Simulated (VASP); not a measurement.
Set up this calculation in VASP 6.6.1, as the native input.

```
Task                   : single point
Functional             : PBE
Potentials or basis    : VASP PAW PBE potentials, release 64 (Sn_d, Te)
Cutoff                 : 520 eV
k mesh                 : 4 × 4 × 4
Occupations            : fermi-dirac, width 0.086 eV
Spin                   : no spin polarisation
Dipole correction      : no
Further INCAR settings : ALGO = Normal; EDIFF = 1e-06; NBANDS = 20
```

The structure of SnTe2 lies in POSCAR:

```
SnTe2
1.0
    0.0000000000      3.7010376722      3.7010376722
    3.7010376722      0.0000000000      3.7010376722
    3.7010376722      3.7010376722      0.0000000000
Sn Te
1 2
Direct
    0.0056639521     -0.0121796923      0.0039998242
    0.2355447518      0.2606344721      0.2453022856
    0.7658818286      0.7344582090      0.7529262728
```

These files were run (other wordings do the same):

INCAR

```
ALGO = Normal ; EDIFF = 1E-6
ENCUT = 520 ; GGA = PE
ISIF = 2 ; ISMEAR = -1
LASPH = T ; LCHARG = F
LREAL = F ; LWAVE = F
NBANDS = 20 ; NELM = 100
PREC = Accurate ; SIGMA = 0.086
```

KPOINTS

```
k-points
0
Gamma
  4 4 4
```

Potentials or basis: VASP PAW PBE potentials, release 64 (Sn_d, Te).

Command:

```console
$ cat potpaw_PBE.64/Sn_d/POTCAR potpaw_PBE.64/Te/POTCAR > POTCAR
$ mpirun -np 1 vasp_std > vasp.out
```

It gave:

- Pressure: 1.0 GPa
- Largest force: 0.220 eV/Å
- Band gap on the k mesh: zero (bands 13 and 14 overlap by 1.79 eV)

Caveat: the k points lie up to 0.37 Å⁻¹ apart, too coarse for converged energies and pressures of a metal; the atoms stand as in a frame of molecular dynamics; spin-orbit coupling is left out, which moves the levels of the heavy elements.

It took 26 s on 1 thread of Intel(R) Xeon(R) 6975P-C (Granite Rapids), with other jobs on the host, peak memory 0.26 GiB.
